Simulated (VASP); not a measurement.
# NaCl (Fm-3m) in VASP: single point with LDA

Aim: the single point of NaCl with LDA.

Everything below comes from runs of VASP 6.6.1. Logs are shortened: lines on timing, memory, paths and dates and some standing lists are left out, and cuts for length are marked.

## Step 1: The cell of the first run

It takes space group Fm-3m (No. 225, cubic). Conventional cell: a = 5.464 Å, b = 5.464 Å, c = 5.464 Å, α = 90.00°, β = 90.00°, γ = 90.00°. Na (site symmetry m-3m) has 6 Cl at 2.73 Å within 3.6 Å. Within 3.6 Å of Cl (site symmetry m-3m) lie 6 Na at 2.73 Å.

## Step 2: Single point, LDA

INCAR reads:

```
PREC = Accurate
ENCUT = 500
EDIFF = 1E-6
ISMEAR = 0
SIGMA = 0.02
LREAL = False
LASPH = True
NELM = 120
ALGO = Normal
ISIF = 2
LWAVE = False
LCHARG = False
NBANDS = 14
GGA_COMPAT = False
```

KPOINTS reads:

```
regular mesh
0
Gamma
  8 8 8
```

POSCAR reads:

```
NaCl
1.0
    0.0000000000      2.7320803826      2.7320803826
    2.7320803826      0.0000000000      2.7320803826
    2.7320803826      2.7320803826      0.0000000000
Na Cl
1 1
Direct
    0.0000000000      0.0000000000      0.0000000000
    0.5000000000      0.5000000000      0.5000000000
```

Potentials or basis: VASP PAW LDA potentials, release 64 (Na_pv, Cl).

Command:

```
cat potpaw_LDA.64/Na_pv/POTCAR potpaw_LDA.64/Cl/POTCAR > POTCAR
mpirun -np 1 vasp_std > vasp.out
```

OUTCAR:

```text
PREC = Accurate
   ENCUT = 500
   EDIFF = 1E-6
   ISMEAR = 0
   LREAL = False
   LASPH = True
   NELM = 120
   ISIF = 2

 ion  position               nearest neighbor table
   1  0.000  0.000  0.000-
   2  0.500  0.500  0.500-

  LATTYP: Found a face centered cubic cell.
 ALAT       =     5.4641607652

  Lattice vectors:

 A1 = (   0.0000000000,   2.7320803826,   2.7320803826)
 A2 = (   2.7320803826,   0.0000000000,   2.7320803826)
 A3 = (   2.7320803826,   2.7320803826,   0.0000000000)

Analysis of symmetry for initial positions (statically):
=====================================================================
 Subroutine PRICEL returns:
 Original cell was already a primitive cell.

 Routine SETGRP: Setting up the symmetry group for a
 face centered cubic supercell.

 Subroutine GETGRP returns: Found 48 space group operations
 (whereof 48 operations were pure point group operations)
 out of a pool of 48 trial point group operations.

The static configuration has the point symmetry O_h .

Analysis of symmetry for dynamics (positions and initial velocities):
=====================================================================
 Subroutine PRICEL returns:
 Original cell was already a primitive cell.

 Routine SETGRP: Setting up the symmetry group for a
 face centered cubic supercell.

 Subroutine GETGRP returns: Found 48 space group operations
 (whereof 48 operations were pure point group operations)
 out of a pool of 48 trial point group operations.

The dynamic configuration has the point symmetry O_h .

 Subroutine INISYM returns: Found 48 space group operations
 (whereof 48 operations are pure point group operations),
 and found     1 'primitive' translations

----------------------------------------------------------------------------------------

                                     Primitive cell

  volume of cell :      40.7859

  direct lattice vectors                    reciprocal lattice vectors
     0.000000000  2.732080383  2.732080383    -0.183010721  0.183010721  0.183010721
     2.732080383  0.000000000  2.732080383     0.183010721 -0.183010721  0.183010721
     2.732080383  2.732080383  0.000000000     0.183010721  0.183010721 -0.183010721

  length of vectors
     3.863745131  3.863745131  3.863745131     0.316983867  0.316983867  0.316983867

  position of ions in fractional coordinates (direct lattice)
     0.000000000  0.000000000  0.000000000
     0.500000000  0.500000000  0.500000000

  ion indices of the primitive-cell ions
   primitive index   ion index
                 1           1
                 2           2

----------------------------------------------------------------------------------------

 KPOINTS: regular mesh

Automatic generation of k-mesh.
 Grid dimensions read from file:
 generate k-points for:    8    8    8

 Generating k-lattice:

  Cartesian coordinates                     Fractional coordinates (reciprocal lattice)
    -0.022876340  0.022876340  0.022876340     0.125000000  0.000000000  0.000000000
     0.022876340 -0.022876340  0.022876340     0.000000000  0.125000000  0.000000000
     0.022876340  0.022876340 -0.022876340     0.000000000  0.000000000  0.125000000

  Length of vectors
     0.039622983  0.039622983  0.039622983

  Shift w.r.t. Gamma in fractional coordinates (k-lattice)
     0.000000000  0.000000000  0.000000000

 Subroutine IBZKPT returns following result:
 ===========================================

 Found     29 irreducible k-points:

 Following reciprocal coordinates:
            Coordinates               Weight
  0.000000  0.000000  0.000000      1.000000
  0.125000  0.000000  0.000000      8.000000
  0.250000  0.000000  0.000000      8.000000
  0.375000  0.000000  0.000000      8.000000
  0.500000  0.000000  0.000000      4.000000
  0.125000  0.125000  0.000000      6.000000
[... 16 lines left out ...]
  0.500000  0.250000  0.125000     48.000000
 -0.375000  0.250000  0.125000     24.000000
 [... further k-points ...]
   k-points           NKPTS =     29   k-points in BZ     NKDIM =     29   number of bands    NBANDS=     14
   number of dos      NEDOS =    301   number of ions     NIONS =      2
   total plane-waves  NPLWV =  21952
   dimension x,y,z NGX =    28 NGY =   28 NGZ =   28
   dimension x,y,z NGXF=    56 NGYF=   56 NGZF=   56
   ions per type =               1   1
   NGX,Y,Z   is equivalent  to a cutoff of  12.05, 12.05, 12.05 a.u.
   NGXF,Y,Z  is equivalent  to a cutoff of  24.10, 24.10, 24.10 a.u.
 SYSTEM =  unknown system
   PREC   = accura    normal or accurate (medium, high low for compatibility)
   ISTART =      0    job   : 0-new  1-cont  2-samecut
   ICHARG =      2    charge: 1-file 2-atom 10-const
   ISPIN  =      1    spin polarized calculation?
   LNONCOLLINEAR =      F non collinear calculations
   LSORBIT =      F    spin-orbit coupling
   LASPH  =      T    aspherical Exc in radial PAW
   ENCUT  =  500.0 eV  36.75 Ry    6.06 a.u.   7.04  7.04  7.04*2*pi/ulx,y,z
   NELM   =    120;   NELMIN=  2; NELMDL= -5     # of ELM steps
   EDIFF  = 0.1E-05   stopping-criterion for ELM
   LREAL  =      F    real-space projection
   EDIFFG = 0.1E-04   stopping-criterion for IOM
   NSW    =      0    number of steps for IOM
   IBRION =     -1    ionic relax: 0-MD 1-quasi-New 2-CG
   NFREE  =      0    steps in history (QN), initial steepest desc. (CG)
   ISIF   =      2    stress and relaxation
   ISYM   =      2    0-nonsym 1-usesym 2-fastsym
   POTIM  = 0.5000    time-step for ionic-motion
   TEBEG  =    0.0;   TEEND  =   0.0 temperature during run
   PSTRESS=    0.0 pullay stress
   NELECT =      14.0000    total number of electrons
   NUPDOWN=      -1.0000    fix difference up-down
   EMIN   =  10.00;   EMAX   =-10.00  energy-range for DOS
   EFERMI =   0.00;   METHOD = LEGACY
   ISMEAR =     0;   SIGMA  =   0.02  broadening in eV -4-tet -1-fermi 0-gaus
   EFERMI_NEDOS =   21; number of points for ismear=-14 and -15
   IALGO  =     38    algorithm
   IMIX   =      4    mixing-type and parameters
     AMIX     =   0.40;   BMIX     =  1.00
     AMIX_MAG =   1.60;   BMIX_MAG =  1.00
  volume/ion in A,a.u.               =      20.39       137.62
  Fermi-wavevector in a.u.,A,eV,Ry     =   1.146254  2.166105 17.876658  1.313897
  Thomas-Fermi vector in A             =   2.282939
   LORBIT       =      0    0 simple, 1 ext, 2 COOP (PROOUT), +10 PAW based schemes
   GGA     = CA    functional components
   LHFCALC =     F    Hartree Fock is set to
   AEXX    =    0.0000 exact exchange contribution
   IVDW    =     0    specifies the selected vdW correction
   LEPSILON=     F    determine dielectric tensor
   LRPA    =     F    only Hartree local field effects (RPA)
 non-spin polarized calculation
 Gauss-broadening in eV      SIGMA  =   0.02
  energy-cutoff  :      500.00
  volume of cell :       40.79
 maximum number of plane-waves:      1056
   NGX = 15   NGY = 15   NGZ = 15

 number of electron      14.0000004 magnetization

 Free energy of the ion-electron system (eV)
  ---------------------------------------------------
  ext. energy  EPLUGINS =         0.00000000
  ---------------------------------------------------
  free energy    TOTEN  =        -7.38903218 eV

  energy without entropy =       -7.38903218  energy(sigma->0) =       -7.38903218

 E-fermi :  -0.1977     XC(G=0):  -9.1384

 val. band max:       -0.3569543101   @ k =   0.0000   0.0000   0.0000
 cond. band min:       4.7241127340   @ k =   0.0000   0.0000   0.0000
 fundamental gap:      5.0810670441
 Fermi energy:        -0.1977023446

 k-point     1 :       0.0000    0.0000    0.0000
  band No.  band energies     occupation
      1     -20.9852      2.00000
      2     -20.9852      2.00000
      3     -20.9852      2.00000
      4     -13.1812      2.00000
      5      -0.3570      2.00000
      6      -0.3570      2.00000
      7      -0.3570      2.00000
      8       4.7241      0.00000
      9      10.5726      0.00000
     10      10.5726      0.00000
     11      10.5726      0.00000
     12      12.9303      0.00000
     13      12.9303      0.00000
     14      14.4584      0.00000

 k-point     2 :       0.1250    0.0000    0.0000
  band No.  band energies     occupation
      1     -20.9924      2.00000
      2     -20.9857      2.00000
      3     -20.9857      2.00000
      4     -13.1164      2.00000
      5      -0.8129      2.00000
      6      -0.4091      2.00000
      7      -0.4091      2.00000
      8       5.2776      0.00000
      9      10.0155      0.00000
     10      10.7922      0.00000
     11      10.7922      0.00000
     12      12.6754      0.00000
     13      12.6754      0.00000
     14      15.5039      0.00000

 k-point     3 :       0.2500    0.0000    0.0000
  band No.  band energies     occupation
      1     -21.0097      2.00000
      2     -20.9868      2.00000
      3     -20.9868      2.00000
      4     -12.9545      2.00000
      5      -1.6951      2.00000
      6      -0.5304      2.00000
      7      -0.5304      2.00000
      8       6.2582      0.00000
      9       9.5678      0.00000
     10      10.9429      0.00000
     11      10.9429      0.00000
     12      12.9122      0.00000
     13      12.9122      0.00000
     14      15.5501      0.00000
[... 324 lines left out ...]
 k-point    23 :       0.5000    0.2500    0.1250
  band No.  band energies     occupation
      1     -21.0204      2.00000
      2     -20.9974      2.00000
      3     -20.9907      2.00000
      4     -12.7240      2.00000
      5      -2.2249      2.00000
      6      -1.2055      2.00000
      7      -0.8057      2.00000
      8       7.8010      0.00000
      9       9.2270      0.00000
     10       9.5060      0.00000
     11      11.6156      0.00000
     12      13.5006      0.00000
     13      16.0486      0.00000
     14      16.5742      0.00000

 k-point    24 :      -0.3750    0.2500    0.1250
  band No.  band energies     occupation
      1     -21.0239      2.00000
      2     -20.9982      2.00000
      3     -20.9920      2.00000
      4     -12.6702      2.00000
      5      -2.3673      2.00000
      6      -1.3021      2.00000
      7      -0.8701      2.00000
      8       7.8548      0.00000
      9       9.2180      0.00000
     10       9.9983      0.00000
     11      11.4163      0.00000
     12      14.1778      0.00000
     13      15.5795      0.00000
     14      16.7228      0.00000

 [... further k-points ...]
[... 5 lines left out ...]
  --------------------------------------------------------------------------------------
  -------------------------------------------------------------------------------------
  Total        0.0018077      0.0018077      0.0018077      0.0000000      0.0000000     -0.0000000
  in kB        0.0710096      0.0710096      0.0710096      0.0000000      0.0000000     -0.0000000
  external PRESSURE =       0.0710096 kB  Pullay stress =       0.0000000 kB

 VOLUME and BASIS-vectors are now :
 -----------------------------------------------------------------------------
  energy-cutoff  :      500.00
  volume of cell :       40.79
      direct lattice vectors                 reciprocal lattice vectors
     0.000000000  2.732080383  2.732080383    -0.183010721  0.183010721  0.183010721
     2.732080383  0.000000000  2.732080383     0.183010721 -0.183010721  0.183010721
     2.732080383  2.732080383  0.000000000     0.183010721  0.183010721 -0.183010721

 POSITION                                       TOTAL-FORCE (eV/Angst)
 -----------------------------------------------------------------------------------
      0.00000      0.00000      0.00000        -0.000000      0.000000     -0.000000
      2.73208      2.73208      2.73208         0.000000     -0.000000      0.000000
 -----------------------------------------------------------------------------------
    total drift:                                0.000000      0.000000      0.000000

  FREE ENERGIE OF THE ION-ELECTRON SYSTEM (eV)
  ---------------------------------------------------
  free  energy   TOTEN  =        -7.3890321786 eV

  energy  without entropy=       -7.3890321786  energy(sigma->0) =       -7.38903218
```

It took 11 s on 1 thread of Intel Xeon 8481C, shared host; peak memory 0.14 GiB.

What came out:

- Free energy: -7.3890 eV
- Pressure: 0.0 GPa
- Band gap on the k mesh: 5.08 eV

Levels at points of the mesh, in eV from the valence-band top:
```tsv
k point	band 5	band 6	band 7	band 8	band 9	band 10
(0.00, 0.00, 0.00)	0.00	0.00	0.00	5.08	10.93	10.93
(0.50, 0.00, 0.00)	-2.34	-0.33	-0.33	7.05	10.90	10.90
(0.50, 0.50, 0.00)	-2.01	-0.72	-0.72	7.44	7.63	11.63
```
